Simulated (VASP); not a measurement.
Input of a VASP 6.6.1 run:

File INCAR:

```
SYSTEM = Al2B3N5
ALGO = Normal
EDIFF = 1E-7
EDIFFG = -0.04
ENCUT = 600
GGA = PE
IBRION = 2
ISIF = 3
ISMEAR = 0
LASPH = .True.
LCHARG = .False.
LREAL = .False.
LWAVE = .False.
NELM = 100
NSW = 90
PREC = Accurate
SIGMA = 0.1
```

Contents of KPOINTS:

```
k-points
0
Gamma
  4 4 6
  0 0 0
```

The input POSCAR:

```
Al2B3N5
1.0
    2.2750511300     -6.5675069000      0.0000000000
    2.2750511300      6.5675069000      0.0000000000
   -1.5167007500      0.0000000000      3.5411052500
Al B N
2 3 5
Direct
    0.5996712200      0.1996712200      0.9990136600
    0.1996712200      0.5996712200      0.9990136600
    0.7996712200      0.9996712200      0.9990136600
    0.3996712200      0.3996712200      0.9990136600
    0.9996712200      0.7996712200      0.9990136600
    0.1327617900      0.3327617900      0.9982853800
    0.7327617900      0.7327617900      0.9982853800
    0.3327617900      0.1327617900      0.9982853800
    0.9327617900      0.5327617900      0.9982853800
    0.5327617900      0.9327617900      0.9982853800
```

Potentials or basis: VASP PAW PBE potentials, release 64 (Al, B, N).

Command:

```bash
$ cat potpaw_PBE.64/Al/POTCAR potpaw_PBE.64/B/POTCAR potpaw_PBE.64/N/POTCAR > POTCAR
$ mpirun -np 1 vasp_std > vasp.out
```

Task: What does it give for the relaxed cell?

Result: a = 7.460 Å, b = 7.460 Å, c = 3.901 Å, α = 99.53°, β = 99.53°, γ = 143.78°.

Task: What does it give for the relaxed volume?

Result: 10.86 Å³/atom.

Task: Estimate the band gap on the k mesh.

Result: 2.62 eV (least direct gap 3.30 eV).

Task: Predict the space group after relaxing (to 0.1 Å).

Result: Cm (No. 8).

Forces in eV/Å, atoms in the order of the input:
```
Al   0.023  0.010  0.022
Al   0.023 -0.010  0.022
B    0.010 -0.034 -0.005
B   -0.010  0.000 -0.022
B    0.010  0.034 -0.005
N   -0.013  0.019 -0.012
N    0.009  0.000 -0.028
N   -0.013 -0.019 -0.012
N   -0.019 -0.004  0.020
N   -0.019  0.004  0.020
```

A k mesh can miss the band edges.

Time and hardware: the PBE cell relaxation behind this (10 atoms in its input) took 40 min on one MPI rank of AMD EPYC 9R45 (Zen 5). The host was shared with other jobs, which can slow a run.
